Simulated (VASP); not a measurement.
Set up this calculation in VASP 6.6.1, as the native input.

| Item | Value |
| --- | --- |
| Task | single point |
| Functional | PBE |
| Potentials or basis | VASP PAW PBE potentials, release 64 (As, N) |
| Cutoff | 520 eV |
| k mesh | 18 × 18 × 1 |
| Occupations | gaussian, width 0.1 eV |
| Spin | no spin polarisation |
| Dipole correction | yes |
| Further INCAR settings | ALGO = Normal; EDIFF = 1e-06; NBANDS = 14; NELMDL = -8 |

The structure of As2N lies in POSCAR:

```
As2N
1.0
    2.9304381918     -0.0000002347      0.0000000000
   -1.4652188926      2.5378340356      0.0000000000
    0.0000000000      0.0000000000     29.6482155436
As N
2 1
Direct
    0.6666666667      0.3333333333      0.2372165338
    0.3333333333      0.6666666667      0.3361737930
    0.0000000000      0.0000000000      0.2866951634
```

The cell was generated, and may not be a known phase.

The input as run:

INCAR

```
ALGO = Normal ; DIPOL = 0.5 0.5 0.287
EDIFF = 1E-6 ; ENCUT = 520
GGA = PE ; GGA_COMPAT = F
IDIPOL = 3 ; ISIF = 2
ISMEAR = 0 ; LASPH = T
LCHARG = T ; LDIPOL = T
LELF = T ; LREAL = F
LVACPOTAV = T ; LVHAR = T
LWAVE = F ; NBANDS = 14
NELM = 120 ; NELMDL = -8
PREC = Accurate ; SIGMA = 0.1
```

KPOINTS

```
k-points
0
Gamma
  18 18 1
```

Potentials or basis: VASP PAW PBE potentials, release 64 (As, N).

The run is started by

```sh
$ cat potpaw_PBE.64/As/POTCAR potpaw_PBE.64/N/POTCAR > POTCAR
$ mpirun -np 1 vasp_std > vasp.out
```

Results of the run:

```
Largest force          : 0.019 eV/Å
Band gap on the k mesh : zero (an odd number of electrons rules out a gap without spin polarisation)
```

Caveat: an odd number of electrons without spin polarisation forces a metal; a magnetic or distorted state may lie lower.

Wall time 4.5 min on 1 thread of Intel Xeon 8481C, with other jobs on the host, peak memory 0.41 GiB.
